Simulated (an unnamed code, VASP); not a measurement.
## Two plane-wave programs on Al3Ni2

The input INCAR:

```
PREC = Accurate
ENCUT = 520
EDIFF = 1E-6
ISMEAR = -1
SIGMA = 0.05
LREAL = F
LASPH = T
NELM = 150
ALGO = Fast
ISIF = 2
LWAVE = F
LCHARG = T
ISPIN = 2
MAGMOM = 1 1 0 0 0
LORBIT = 11
LMAXMIX = 4
GGA = PS
LELF = T
LVHAR = T
NBANDS = 26
```

The input KPOINTS:

```
Automatic mesh
0
Gamma
  8 8 6
```

Contents of POSCAR:

```
Al3Ni2
1.0
    3.9941957288      0.0000000000      0.0000000000
   -1.9970978644      3.4590749688      0.0000000000
    0.0000000000      0.0000000000      4.8808620000
Ni Al
2 3
Direct
    0.6666666667      0.3333333333      0.8534280000
    0.3333333333      0.6666666667      0.1465720000
    0.6666666667      0.3333333333      0.3519170000
    0.3333333333      0.6666666667      0.6480830000
    0.0000000000      0.0000000000      0.0000000000
```

input.yaml

```yaml
crystal:
  lattice:
    - [3.9941957288, 0.0, 0.0]
    - [-1.9970978644, 3.4590749688, 0.0]
    - [0.0, 0.0, 4.880862]
  atoms:
    - { symbol: Ni, position: [0.6666666667, 0.3333333333, 0.853428], spin: 1.0 }
    - { symbol: Ni, position: [0.3333333333, 0.6666666667, 0.146572], spin: 1.0 }
    - { symbol: Al, position: [0.6666666667, 0.3333333333, 0.351917] }
    - { symbol: Al, position: [0.3333333333, 0.6666666667, 0.648083] }
    - { symbol: Al, position: [0.0, 0.0, 0.0] }
hamiltonian:
  xc: pbesol
  pseudopotentials: { kind: paw }
magnetization:
  spin_polarized: true
kpoints:
  mp_grid: { grid: [8, 8, 6] }
scf:
  occupations: { method: fermi_dirac, width: 0.05 }
output:
  forces: true
  stress: true
  eigenvalues: true
  write_density: true
  write_potential: true
  elf: true
  volumetric_format: npy
```

Alike in both runs: task single point; functional PBEsol; k mesh 8 × 8 × 6; occupations fermi-dirac, width 0.05 eV; collinear spin.

|  | VASP | unnamed code |
| --- | --- | --- |
| version | VASP 6.6.1 | unnamed code |
| potentials or method | VASP PAW PBE potentials, release 64 (Ni, Al) | unnamed-code PAW |
| plane-wave cutoff (eV) | 520 | 420 |
| valence electrons in the cell | 29 | 45 |

|  | VASP | unnamed code | unnamed code less VASP |
| --- | --- | --- | --- |
| gap on the k mesh at the Fermi level (eV) | none | none | - |
| pressure (GPa) | 0.1 | 0.0 | -0.18 |
| traceless stress, the component that is largest in VASP (GPa) | -0.21 | -0.24 | -0.034 |
| rms of the force components (eV/Å) | 0.014 | 0.019 | +0.0050 |
| net moment per atom (μB) | 0.00 | 0.00 | 0.000 |

VASP's potentials were made for PBE, not for PBEsol. Atom by atom the forces differ by 0.005 eV/Å (rms over components). A gap of «none» marks a metal or a gap that the smearing closes. VASP's potentials hold 29 valence electrons a cell and the unnamed code's 45, so a difference there can come from the potentials and not from the codes.

Time and hardware:

|  | VASP | unnamed code |
| --- | --- | --- |
| wall time | not given | 12 s |
| run on | 1 core | 1 thread |
| processor | AMD EPYC 7R13 | Intel Xeon at 2.3 GHz |
| launch command | `mpirun -np 1 vasp_std > vasp.out` | `dft run input.yaml --threads 1 --pin off --max-ram 3584MiB --backend cpu --events-out ev --progress --plain --runs-dir out` |

Each run was timed once on a shared host, so it is rough. A run may also have computed things that aren't shown. The unnamed code was a development build.
